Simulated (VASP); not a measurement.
## TeMoS: single point with PBE+D3(BJ)

The system is TeMoS, a slab with vacuum.

```
Mo S Te
1.0
     3.14652    0.00000    0.00000
    -1.57326    2.72496    0.00000
     0.00000    0.00000   32.00000
Mo S Te
1 1 1
Direct
  0.00000 0.00000 0.50568
  0.33333 0.66667 0.55380
  0.66667 0.33333 0.44052
```

This cell differs from its parent crystal: biaxial strain -0.040, then relaxed in part.

```
Program             : VASP 6.6.1
Task                : single point
Functional          : PBE
Dispersion          : D3(BJ)
Potentials or basis : VASP PAW PBE potentials, release 64 (Mo_sv, S, Te)
Cutoff              : 400 eV
k mesh              : 12 × 12 × 1
Occupations         : gaussian, width 0.02 eV
Spin                : no spin polarisation
```

```json
{"Largest force": "0.016 eV/Å", "Band gap on the k mesh": "0.32 eV (least direct gap 0.67 eV)", "Dispersion energy per atom": "-0.394 eV"}
```

Forces on the atoms (eV/Å):
```
Mo   0.000  0.000  0.016
S    0.000  0.000 -0.006
Te   0.000  0.000 -0.009
```

Levels at points of the mesh, in eV from the valence-band top:
```tsv
k point	band 11	band 12	band 13	band 14	band 15	band 16
(0.00, 0.00, 0.00)	-0.83	-0.22	-0.22	2.11	2.11	3.14
(0.50, 0.00, 0.00)	-2.70	-1.61	0.00	1.38	2.02	3.64
```

Run time: 2.3 min on 1 thread of Intel Xeon 8481C (shared host), peak memory 0.38 GiB.

Caveat: the cell differs from its parent crystal (biaxial strain -0.040, then relaxed in part); spin-orbit coupling is left out, which moves the levels of the heavy elements.
